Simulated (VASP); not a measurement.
A run of VASP 6.6.1:

The input INCAR:

```
  PREC = Accurate
  ENCUT = 520
  EDIFF = 1E-8
  ISMEAR = -1
  SIGMA = 0.05
  LREAL = F
  LASPH = T
  NELM = 60
  ALGO = Normal
  ISIF = 2
  LWAVE = F
  LCHARG = F
  GGA = PS
  LEFG = T
  NBANDS = 28
```

File KPOINTS:

```
Automatic mesh
0
Gamma
  7 7 7
```

Contents of POSCAR:

```
SrTiO3
1.0
    3.9050000000      0.0195250000      0.0195250000
    0.0195250000      3.9050000000      0.0195250000
    0.0195250000      0.0195250000      3.9050000000
Sr Ti O
1 1 3
Direct
    0.0000000000      0.0000000000      0.0000000000
    0.5000000000      0.5000000000      0.5000000000
    0.0000000000      0.5000000000      0.5000000000
    0.5000000000      0.0000000000      0.5000000000
    0.5000000000      0.5000000000      0.0000000000
```

Potentials or basis: VASP PAW PBE potentials, release 64 (Sr_sv, Ti_sv, O).

Launch:

```console
$ cat potpaw_PBE.64/Sr_sv/POTCAR potpaw_PBE.64/Ti_sv/POTCAR potpaw_PBE.64/O/POTCAR > POTCAR
$ mpirun -np 1 vasp_std > vasp.out
```

Hardware: 1 thread of Intel(R) Xeon(R) Platinum 8275CL CPU @ 3.00GHz (Skylake/Cascade Lake), on a shared host.

**Question.** How long does it take, and how much memory?

**Answer.** Wall time 90 s on 1 thread of Intel(R) Xeon(R) Platinum 8275CL CPU @ 3.00GHz (Skylake/Cascade Lake), on a shared host, peak memory 0.22 GiB. Counts: scf iterations 20, k points 44.
